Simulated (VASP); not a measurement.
# Ba8Zr8HO23 (a cell with a defect): single point with PBEsol

System: Ba8Zr8HO23 (a cell with a defect).

```xyz
40
Lattice="8.3620 0.0000 0.0000 0.0000 8.3620 0.0000 0.0000 0.0000 8.3620" Properties=species:S:1:pos:R:3 pbc="T T T"
Ba    8.3539    8.3491    8.3489
Ba    8.3464    8.3427    4.1788
Ba    8.3345    4.2123    8.3600
Ba    8.3395    4.2061    4.1797
Ba    4.2118    8.3312    8.3609
Ba    4.2068    8.3366    4.1790
Ba    4.1941    4.1954    0.0104
Ba    4.2001    4.1984    4.1795
Zr    2.0921    2.0907    2.0316
Zr    2.0940    2.0932    6.3268
Zr    2.0883    6.2778    2.0980
Zr    2.0972    6.2669    6.2611
Zr    6.2789    2.0868    2.0983
Zr    6.2680    2.0948    6.2612
Zr    6.2696    6.2678    2.0871
Zr    6.2777    6.2754    6.2714
O     2.0983    2.0992    8.3602
O     2.0929    6.2679    8.3596
O     2.0893    6.2814    4.1787
O     6.2649    2.0939    8.3606
O     6.2803    2.0912    4.1793
O     6.2709    6.2715    8.3596
O     6.2732    6.2747    4.1797
O     0.0130    2.1089    2.1419
O     0.0163    2.1039    6.2101
O     8.3599    6.2703    2.0765
O     0.0001    6.2706    6.2855
O     4.1681    2.0828    2.1642
O     4.1719    2.0693    6.2016
O     4.1840    6.2702    2.0748
O     4.1867    6.2790    6.2783
O     2.1042    0.0118    2.1383
O     2.0914    0.0153    6.2127
O     2.0896    4.1689    2.1569
O     2.0857    4.1721    6.2067
O     6.2773    8.3595    2.0780
O     6.2859    8.3616    6.2861
O     6.2659    4.1828    2.0753
O     6.2652    4.1857    6.2792
H     2.0879    2.0827    4.1791
```

| Item | Value |
| --- | --- |
| Program | VASP 6.6.1 |
| Task | single point |
| Functional | PBEsol |
| Potentials or basis | VASP PAW PBE potentials, release 64 (Ba_sv, Zr_sv, O, H) |
| Cutoff | 520 eV |
| k mesh | 1 × 1 × 1, shifted |
| Occupations | fermi-dirac, width 0.05 eV |
| Spin | collinear spin |

The pressure is 1.3 GPa, the largest force is 0.109 eV/Å and the band gap on the k mesh is 3.87 eV. The net moment is 0.41 μB per cell and the site moments are Ba +0.00, +0.01 (each value once); Zr +0.07, +0.03, +0.01 (each value once); O -0.01, -0.00, +0.00 (each value once); H -0.00 μB. The valence electrons inside the program's atomic spheres are Ba 7.89, 7.90 (each value once); Zr 9.81, 9.76, 9.78 (each value once); O 5.04, 5.02, 5.03 (each value once); H 0.55.

Forces on the atoms (eV/Å):
```
Ba  -0.058 -0.050  0.003
Ba  -0.032 -0.020  0.010
Ba   0.002 -0.010  0.003
Ba  -0.009  0.004 -0.003
Ba  -0.002  0.009 -0.005
Ba   0.009  0.000  0.004
Ba   0.059  0.052 -0.008
Ba   0.034  0.030 -0.004
Zr  -0.020 -0.015 -0.026
Zr   0.022  0.008  0.022
Zr   0.012 -0.029 -0.012
Zr  -0.016  0.042  0.000
Zr  -0.035  0.013  0.001
Zr   0.026 -0.015 -0.009
Zr   0.011  0.019 -0.042
Zr  -0.023 -0.001  0.039
O    0.006 -0.002  0.001
O   -0.001 -0.002  0.006
O    0.004 -0.005  0.005
O    0.002 -0.004  0.000
O    0.007  0.001  0.005
O    0.002  0.000  0.018
O    0.007 -0.006 -0.016
O    0.093 -0.046  0.021
O    0.053 -0.034  0.003
O    0.028  0.005  0.008
O    0.053 -0.002 -0.012
O   -0.049  0.039 -0.012
O   -0.095  0.047 -0.010
O   -0.039 -0.004  0.009
O   -0.040 -0.004 -0.004
O   -0.044  0.089  0.022
O   -0.036  0.051  0.001
O    0.032 -0.058  0.005
O    0.039 -0.099 -0.023
O    0.003  0.023  0.004
O    0.003  0.043 -0.011
O   -0.003 -0.033  0.010
O   -0.002 -0.041 -0.007
H   -0.006  0.006  0.001
```

Stress tensor (GPa, compression positive):
```
 1.24 -0.61 -0.31
-0.61  1.29 -0.33
-0.31 -0.33  1.30
```

Levels at points of the mesh, in eV from the valence-band top:
Spin up:
| k point | band 155 | band 156 | band 157 | band 158 | band 159 | band 160 |
| --- | --- | --- | --- | --- | --- | --- |
| (0.25, 0.25, 0.25) | -0.10 | -0.04 | 0.00 | 3.87 | 3.93 | 4.06 |
Spin down:
| k point | band 154 | band 155 | band 156 | band 157 | band 158 | band 159 | band 160 | band 161 |
| --- | --- | --- | --- | --- | --- | --- | --- | --- |
| (0.25, 0.25, 0.25) | -0.12 | -0.10 | -0.04 | 0.00 | 3.94 | 3.97 | 4.08 | 4.25 |

It took 14 min on 1 thread of Intel(R) Xeon(R) Platinum 8259CL CPU @ 2.50GHz (Skylake/Cascade Lake), with other jobs on the host, peak memory 0.87 GiB.

Caveat: the PAW data sets were made with another functional, which shifts forces and pressure a little; spin-orbit coupling is left out, which moves the levels of the heavy elements.
